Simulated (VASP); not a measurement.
SrCl2:

```
Sr Cl
1.0
     0.00000    3.49765    3.49765
     3.49765    0.00000    3.49765
     3.49765    3.49765    0.00000
Sr Cl
1 2
Direct
  0.00000 0.00000 0.00000
  0.25000 0.25000 0.25000
  0.75000 0.75000 0.75000
```

Base run:

```yaml
Program: VASP 6.6.1
Functional: r2SCAN
Potentials_or_basis: VASP PAW PBE potentials, release 64 (Sr_sv, Cl)
Cutoff: 550 eV
k_mesh: 4 × 4 × 4
Occupations: gaussian, width 0.01 eV
Spin: no spin polarisation
```

Its results: band gap on the k mesh 5.94 eV, indirect (least direct gap 5.99 eV); pressure 0.0 GPa.

**Question.** The run is repeated on the same cell with these changes: functional from r2SCAN to PBE; cutoff from 550 eV to 500 eV. What comes out?

**Answer.** Band gap on the k mesh 5.31 eV, indirect (least direct gap 5.51 eV); pressure 0.8 GPa.

r2SCAN gives the wider gap, since meta-GGAs in the generalised Kohn-Sham scheme recover part of the derivative discontinuity.

Caveats: the PAW data sets were made with another functional, which shifts forces and pressure a little (some runs).

A k mesh can miss the band edges.

Wall time of the runs with 3 atoms in the input: PBE single point, 39 s; r2SCAN single point, 2.3 min. They ran on one MPI rank of Intel Xeon 8259CL. Launch command: `mpirun -np 1 vasp_std > vasp.out`. This isn't a like-for-like benchmark. The hosts were shared with other jobs.
